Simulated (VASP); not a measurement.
Here is a VASP 6.6.1 calculation.

INCAR

```
ALGO = Normal ; EDIFF = 1E-6
ENCUT = 600 ; GGA = PE
GGA_COMPAT = F ; ISIF = 2
ISMEAR = 0 ; ISYM = 0
IVDW = 13 ; LASPH = T
LCHARG = F ; LREAL = F
LWAVE = F ; NBANDS = 11
NELM = 120 ; PREC = Accurate
SIGMA = 0.1
```

KPOINTS

```
Automatic mesh
0
Gamma
  2 2 2
  0.5 0.5 0.5
```

Contents of POSCAR:

```
MgSe
1.0
    0.0000000000      2.9689276942      2.9689276942
    2.9689276942      0.0000000000      2.9689276942
    2.9689276942      2.9689276942      0.0000000000
Mg Se
1 1
Direct
    0.0000000000      0.0000000000      0.0000000000
    0.2500000000      0.2500000000      0.2500000000
```

Potentials or basis: VASP PAW PBE potentials, release 64 (Mg, Se).

Command:

```console
$ cat potpaw_PBE.64/Mg/POTCAR potpaw_PBE.64/Se/POTCAR > POTCAR
$ mpirun -np 1 vasp_std > vasp.out
```

Question: What does it give for the pressure?

Answer: -0.2 GPa.

Question: What does it give for the dispersion energy per atom?

Answer: -0.233 eV.

Caveat: the k points lie up to 0.92 Å⁻¹ apart.

Timing: the PBE+D4 single point behind this (2 atoms in its input) took 2.9 min on one MPI rank of AMD EPYC 7R13 (Zen 3). The host was shared with other jobs.
